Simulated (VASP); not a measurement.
# Si2W (P3_212) in VASP: a series of runs

Si2W is run at these levels: PBEsol; tasks: single point.

All numbers are computed with VASP 6.6.1; they aren't measurements. Logs are shortened: lines on timing, memory, paths and dates and some standing lists are left out, and cuts for length are marked.

**1. The cell of the first run**

It takes space group P3_212 (No. 153, trigonal). Conventional cell: a = 4.576 Å, b = 4.576 Å, c = 6.603 Å, α = 90.00°, β = 90.00°, γ = 120.00°. Within 3.6 Å of Si (site symmetry 2) lie 9 Si at 2.60 to 3.51 Å and 5 W at 2.62 to 2.68 Å. Within 3.4 Å of Si (site symmetry 2) lie 7 Si at 2.60 to 2.82 Å and 5 W at 2.62 to 2.65 Å. W (site symmetry 2) has 10 Si at 2.62 to 2.68 Å and 4 W at 2.82 to 3.57 Å within 3.6 Å.

**2. Single point, PBEsol (atoms displaced along a vibrational mode)**

Contents of INCAR:

```
SYSTEM = Si2W
PREC = Accurate ; ENCUT = 500
EDIFF = 1E-6 ; ISMEAR = 0
SIGMA = 0.15 ; LREAL = .False.
LASPH = .True. ; NELM = 120
ALGO = Normal ; ISIF = 2
LWAVE = .False. ; LCHARG = .False.
GGA = PS ; NBANDS = 43
GGA_COMPAT = .False.
```

Contents of KPOINTS:

```
regular mesh
0
Gamma
  12 12 6
  0 0 0
```

Contents of POSCAR:

```
Si2W
1.0
    4.5760866017      0.0000000000      0.0000000000
   -2.2880433009      3.9630072470      0.0000000000
    0.0000000000      0.0000000000      6.6033074698
Si W
6 3
Direct
    0.8003994762      0.6007989524      0.5000000000
    0.1280407013      0.8719592987      0.8333333333
    0.7439185975      0.8719592987      0.1666666667
    0.1280407013      0.2560814025      0.5000000000
    0.8003994762      0.1996005238      0.8333333333
    0.3992010476      0.1996005238      0.1666666667
    0.0757000887      0.5378500443      0.1666666667
    0.4621499557      0.5378500443      0.8333333333
    0.4621499557     -0.0757000887      0.5000000000
```

Potentials or basis: VASP PAW PBE potentials, release 64 (Si, W_sv).

Command:

```console
> cat potpaw_PBE.64/Si/POTCAR potpaw_PBE.64/W_sv/POTCAR > POTCAR
> mpirun -np 1 vasp_std > vasp.out
```

OUTCAR:

```text
SYSTEM = Si2W
   PREC = Accurate
   ENCUT = 500
   EDIFF = 1E-6
   ISMEAR = 0
   LREAL = .False.
   LASPH = .True.
   NELM = 120
   ISIF = 2
   GGA = PS

 ion  position               nearest neighbor table
   1  0.800  0.601  0.500-   4 2.60   3 2.60   2 2.60   8 2.62   7 2.62   9 2.62   9 2.62   4 2.66
                             4 2.66   9 2.68   6 2.87   5 2.87
   2  0.128  0.872  0.833-   5 2.60   1 2.60   6 2.60   9 2.62   7 2.62   8 2.64   8 2.64   8 2.65
                             5 2.66   5 2.66   4 2.82   3 2.82
   3  0.744  0.872  0.167-   6 2.60   1 2.60   5 2.60   9 2.62   8 2.62   7 2.64   7 2.64   7 2.65
                             6 2.66   6 2.66   4 2.82   2 2.82
   4  0.128  0.256  0.500-   1 2.60   6 2.60   5 2.60   8 2.62   7 2.62   9 2.64   9 2.64   9 2.65
                             1 2.66   1 2.66   3 2.82   2 2.82
   5  0.800  0.200  0.833-   2 2.60   4 2.60   3 2.60   9 2.62   7 2.62   8 2.62   8 2.62   2 2.66
                             2 2.66   8 2.68   1 2.87   6 2.87
   6  0.399  0.200  0.167-   3 2.60   4 2.60   2 2.60   9 2.62   8 2.62   7 2.62   7 2.62   3 2.66
                             3 2.66   7 2.68   1 2.87   5 2.87
   7  0.076  0.538  0.167-   4 2.62   2 2.62   1 2.62   5 2.62   6 2.62   6 2.62   3 2.64   3 2.64
                             3 2.65   6 2.68   9 2.82   8 2.82
   8  0.462  0.538  0.833-   4 2.62   3 2.62   1 2.62   6 2.62   5 2.62   5 2.62   2 2.64   2 2.64
                             2 2.65   5 2.68   9 2.82   7 2.82
   9  0.462  0.924  0.500-   2 2.62   3 2.62   5 2.62   6 2.62   1 2.62   1 2.62   4 2.64   4 2.64
                             4 2.65   1 2.68   7 2.82   8 2.82

  LATTYP: Found a hexagonal cell.
 ALAT       =     4.5760866017
 C/A-ratio  =     1.4430031694

  Lattice vectors:

 A1 = (   4.5760866017,   0.0000000000,   0.0000000000)
 A2 = (  -2.2880433009,   3.9630072470,   0.0000000000)
 A3 = (   0.0000000000,   0.0000000000,   6.6033074698)

Analysis of symmetry for initial positions (statically):
=====================================================================
 Subroutine PRICEL returns:
 Original cell was already a primitive cell.

 Routine SETGRP: Setting up the symmetry group for a
 hexagonal supercell.

 Subroutine GETGRP returns: Found  6 space group operations
 (whereof  2 operations were pure point group operations)
 out of a pool of 24 trial point group operations.

The static configuration has the point symmetry C_2 .
 The point group associated with its full space group is D_3 .

Analysis of symmetry for dynamics (positions and initial velocities):
=====================================================================
 Subroutine PRICEL returns:
 Original cell was already a primitive cell.

[... 135 lines left out ...]
   EMIN   =  10.00;   EMAX   =-10.00  energy-range for DOS
   EFERMI =   0.00;   METHOD = LEGACY
   ISMEAR =     0;   SIGMA  =   0.15  broadening in eV -4-tet -1-fermi 0-gaus
   EFERMI_NEDOS =   21; number of points for ismear=-14 and -15
   IALGO  =     38    algorithm
   IMIX   =      4    mixing-type and parameters
     AMIX     =   0.40;   BMIX     =  1.00
     AMIX_MAG =   1.60;   BMIX_MAG =  1.00
  volume/ion in A,a.u.               =      13.31        89.79
  Fermi-wavevector in a.u.,A,eV,Ry     =   1.342237  2.536461 24.512265  1.801601
  Thomas-Fermi vector in A             =   2.470407
   LORBIT       =      0    0 simple, 1 ext, 2 COOP (PROOUT), +10 PAW based schemes
   GGA     = PS    functional components
   LHFCALC =     F    Hartree Fock is set to
   AEXX    =    0.0000 exact exchange contribution
   IVDW    =     0    specifies the selected vdW correction
   LEPSILON=     F    determine dielectric tensor
   LRPA    =     F    only Hartree local field effects (RPA)
 non-spin polarized calculation
 Gauss-broadening in eV      SIGMA  =   0.15
  energy-cutoff  :      500.00
  volume of cell :      119.75
 maximum number of plane-waves:      3061
 NGX is ok and might be reduce to    36

 number of electron      66.0000006 magnetization

 Free energy of the ion-electron system (eV)
  ---------------------------------------------------
  ext. energy  EPLUGINS =         0.00000000
  ---------------------------------------------------
  free energy    TOTEN  =       -77.05705635 eV

  energy without entropy =      -77.01841986  energy(sigma->0) =      -77.03773811

 E-fermi :  12.4480     XC(G=0): -12.6728

 val. band max:       12.4416403840   @ k =   0.2500   0.0833   0.5000
 cond. band min:      12.4502268914   @ k =   0.3333   0.2500   0.0000
 fundamental gap:      0.0085865073
 Fermi energy:        12.4480393122

 k-point     1 :       0.0000    0.0000    0.0000
  band No.  band energies     occupation
      1     -61.6911      2.00000
      2     -61.6584      2.00000
      3     -61.6584      2.00000
      4     -26.1827      2.00000
      5     -26.1827      2.00000
      6     -26.1009      2.00000
[... 1093 lines left out ...]
     42      16.2063      0.00000
     43      16.4719      0.00000

 [... further k-points ...]

------------------------ aborting loop because EDIFF is reached ----------------------------------------

  FORCE on cell =-STRESS in cart. coord.  units (eV):
  Direction    XX          YY          ZZ          XY          YZ          ZX
  --------------------------------------------------------------------------------------
  -------------------------------------------------------------------------------------
  Total        0.9330593      0.9330593      6.3548786     -0.0000000     -0.0000000     -0.0000000
  in kB       12.4835821     12.4835821     85.0231555     -0.0000000     -0.0000000     -0.0000000
  external PRESSURE =      36.6634399 kB  Pullay stress =       0.0000000 kB

 VOLUME and BASIS-vectors are now :
 -----------------------------------------------------------------------------
  energy-cutoff  :      500.00
  volume of cell :      119.75
      direct lattice vectors                 reciprocal lattice vectors
     4.576086602  0.000000000  0.000000000     0.218527333  0.126166814  0.000000000
    -2.288043301  3.963007247  0.000000000     0.000000000  0.252333629  0.000000000
     0.000000000  0.000000000  6.603307470     0.000000000  0.000000000  0.151439260

 POSITION                                       TOTAL-FORCE (eV/Angst)
 -----------------------------------------------------------------------------------
      2.28804      2.38097      3.30165        -0.000000      0.329220      0.000000
     -1.40916      3.45558      5.50276         0.575505     -0.332268      0.000000
      1.40916      3.45558      1.10055        -0.575505     -0.332268      0.000000
      0.00000      1.01485      3.30165        -0.000000      0.664535      0.000000
      3.20600      0.79102      5.50276         0.285113     -0.164610     -0.000000
      1.37008      0.79102      1.10055        -0.285113     -0.164610      0.000000
     -0.88421      2.13150      1.10055        -2.327461     -1.343760      0.000000
      0.88421      2.13150      5.50276         2.327461     -1.343760     -0.000000
      0.00000      3.66301      3.30165        -0.000000      2.687520      0.000000
 -----------------------------------------------------------------------------------
    total drift:                               -0.000000      0.000000      0.000000

  FREE ENERGIE OF THE ION-ELECTRON SYSTEM (eV)
  ---------------------------------------------------
  free  energy   TOTEN  =       -77.0570563548 eV

  energy  without entropy=      -77.0184198597  energy(sigma->0) =      -77.03773811
```

stdout:

```text
POSCAR found type information on POSCAR SiW
 POSCAR found :  2 types and       9 ions
 scaLAPACK will be used
 -----------------------------------------------------------------------------
|                                                                             |
|                                                                             |
|     You enforced a specific xc type in the INCAR file but a different       |
|     I HOPE YOU KNOW WHAT YOU ARE DOING!                                     |
|                                                                             |
 -----------------------------------------------------------------------------

 LDA part: xc-table for (Slater+PW92), standard interpolation
 POSCAR, INCAR and KPOINTS ok, starting setup
 FFT: planning ... GRIDC
 FFT: planning ... GRID_SOFT
 FFT: planning ... GRID
 WAVECAR not read
 entering main loop
```

It took 12 min on 1 thread of Oxide Virtual Turin-like, shared host; peak memory 0.45 GiB.

What came out:

| Quantity | Value |
| --- | --- |
| Free energy | -77.0571 eV |
| Pressure | 3.7 GPa |
| Largest force | 2.688 eV/Å |
| Band gap on the k mesh | zero (bands 33 and 34 overlap by 0.43 eV) |

Forces in eV/Å, atoms in the order of the input:
```
Si   0.000  0.329  0.000
Si   0.576 -0.332  0.000
Si  -0.576 -0.332  0.000
Si   0.000  0.665  0.000
Si   0.285 -0.165  0.000
Si  -0.285 -0.165  0.000
W   -2.327 -1.344  0.000
W    2.327 -1.344  0.000
W    0.000  2.688  0.000
```

Caveat: the cell differs from its parent crystal (atoms displaced along a vibrational mode); the stress differs along the axes, from 1 to 9 GPa; the PAW data sets were made with another functional, which shifts forces and pressure a little; spin-orbit coupling is left out, which moves the levels of the heavy elements.

**3. Single point, PBEsol (atoms displaced along a vibrational mode)**

Contents of INCAR:

```
PREC = Accurate
ENCUT = 500
EDIFF = 1E-6
ISMEAR = 0
SIGMA = 0.15
LREAL = False
LASPH = True
NELM = 120
ALGO = Normal
ISIF = 2
LWAVE = False
LCHARG = True
GGA = PS
LELF = True
LVHAR = True
NBANDS = 43
GGA_COMPAT = False
```

Contents of KPOINTS:

```
Automatic mesh
0
Gamma
  12 12 6
```

Contents of POSCAR:

```
Si2W
1.0
    4.5760866017      0.0000000000      0.0000000000
   -2.2880433009      3.9630072470      0.0000000000
    0.0000000000      0.0000000000      6.6033074698
Si W
6 3
Direct
    0.8630143209      0.7260286418      0.5000000000
    0.1906555460      0.8093444540      0.8333333333
    0.6186889080      0.8093444540      0.1666666667
    0.1906555460      0.3813110920      0.5000000000
    0.8630143209      0.1369856791      0.8333333333
    0.2739713582      0.1369856791      0.1666666667
   -0.0567750665      0.4716124667      0.1666666667
    0.5283875333      0.4716124667      0.8333333333
    0.5283875333      0.0567750665      0.5000000000
```

Potentials or basis: VASP PAW PBE potentials, release 64 (Si, W_sv).

Command:

```console
> cat potpaw_PBE.64/Si/POTCAR potpaw_PBE.64/W_sv/POTCAR > POTCAR
> mpirun -np 1 vasp_std > vasp.out
```

It took 9.3 min on 1 thread of Oxide Virtual Turin-like, shared host; peak memory 0.45 GiB.

Results (log left out):

```
Free energy            : -77.9011 eV
Pressure               : 2.1 GPa
Largest force          : 2.855 eV/Å
Band gap on the k mesh : zero (bands 33 and 34 overlap by 0.28 eV)
```

Forces on the atoms (eV/Å):
```
Si   0.000 -0.502  0.000
Si  -0.324  0.187  0.000
Si   0.324  0.187  0.000
Si   0.000 -0.374  0.000
Si  -0.434  0.251  0.000
Si   0.434  0.251  0.000
W    2.472  1.427  0.000
W   -2.472  1.427  0.000
W    0.000 -2.855  0.000
```

Stress tensor (GPa, compression positive):
```
0.54 0.00 0.00
0.00 0.54 0.00
0.00 0.00 5.20
```

Levels at points of the mesh, in eV from the Fermi level:
| k point | band 31 | band 32 | band 33 | band 34 | band 35 | band 36 |
| --- | --- | --- | --- | --- | --- | --- |
| (0.00, 0.00, 0.00) | -2.88 | -2.50 | -0.52 | 1.41 | 1.41 | 1.49 |
| (0.50, 0.00, 0.00) | -1.16 | -0.83 | -0.41 | -0.09 | 0.70 | 0.95 |
| (0.00, 0.00, 0.50) | -2.40 | -0.35 | -0.35 | 0.89 | 1.39 | 1.39 |
| (0.50, 0.00, 0.50) | -2.36 | -0.70 | 0.08 | 0.28 | 0.81 | 0.93 |

Caveat: the cell differs from its parent crystal (atoms displaced along a vibrational mode); the PAW data sets were made with another functional, which shifts forces and pressure a little; spin-orbit coupling is left out, which moves the levels of the heavy elements.

The gap in the log of VASP goes by the Fermi energy; the results here count the filled bands.